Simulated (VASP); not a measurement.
Write the native input for VASP 6.6.1 that does the following.

```yaml
Task: single point
Functional: PBE
Dispersion: D3(BJ)
Potentials_or_basis: VASP PAW PBE potentials, release 64 (Ca_sv, F)
Cutoff: 520 eV
k_mesh: 4 × 4 × 4
Occupations: gaussian, width 0.1 eV
Spin: collinear spin
Starting_moments: "[0.0, 1.0, 1.0, 1.0, 1.0] μB"
Dipole_correction: no
Further_INCAR_settings: ALGO = Normal; EDIFF = 1e-06; NBANDS = 31
```

The structure of CaF4 lies in POSCAR:

```
CaF4
1.0
   -3.0955574713      3.0955574713      3.0955574713
    3.0955574713     -3.0955574713      3.0955574713
    3.0955574713      3.0955574713     -3.0955574713
Ca F
1 4
Direct
    0.0000000000      0.0000000000      0.0000000000
    0.3496000000      0.3496000000      0.3496000000
    0.6504000000      0.0000000000      0.0000000000
    0.0000000000      0.0000000000      0.6504000000
    0.0000000000      0.6504000000      0.0000000000
```

These files were run (other wordings do the same):

INCAR

```
PREC     = Accurate       # precision mode
ENCUT    = 520            # plane-wave cutoff, eV
EDIFF    = 1E-6           # SCF threshold, eV
ISMEAR   = 0              # smearing method
SIGMA    = 0.1            # smearing width, eV
LREAL    = F              # projectors in reciprocal space
LASPH    = T              # aspherical terms in the spheres
NELM     = 150            # most SCF steps
ALGO     = Normal         # electronic algorithm
ISIF     = 2              # what is computed and relaxed
LWAVE    = F              # write WAVECAR
LCHARG   = T              # write CHGCAR
ISPIN    = 2              # spin polarisation
MAGMOM   = 0 1 1 1 1      # initial moments
LORBIT   = 11             # projections on sites
GGA      = PE             # functional
IVDW     = 12             # dispersion correction
LELF     = T              # ELF
LVHAR    = T            
NBANDS   = 31             # bands
```

KPOINTS

```
regular mesh
0
Gamma
  4 4 4
```

Potentials or basis: VASP PAW PBE potentials, release 64 (Ca_sv, F).

Launch:

```sh
$ cat potpaw_PBE.64/Ca_sv/POTCAR potpaw_PBE.64/F/POTCAR > POTCAR
$ mpirun -np 1 vasp_std > vasp.out
```

Results of the run:

```json
{
 "Pressure": "12.1 GPa",
 "Largest force": "4.122 eV/Å",
 "Band gap on the k mesh": "zero (filled and empty bands overlap)",
 "Net moment": "2.00 μB per cell",
 "Site moments": "Ca +0.09; F +0.42 μB",
 "Valence electrons inside the program's atomic spheres": "Ca 8.63; F 5.98",
 "Dispersion energy per atom": "-0.050 eV"
}
```

Caveat: the cell stands under pressure; forces of over 1 eV/Å act on the atoms, so gaps and moduli don't describe the material at rest.

Wall time 78 s on 1 thread of Intel Xeon 8481C, on a shared host, peak memory 0.31 GiB.
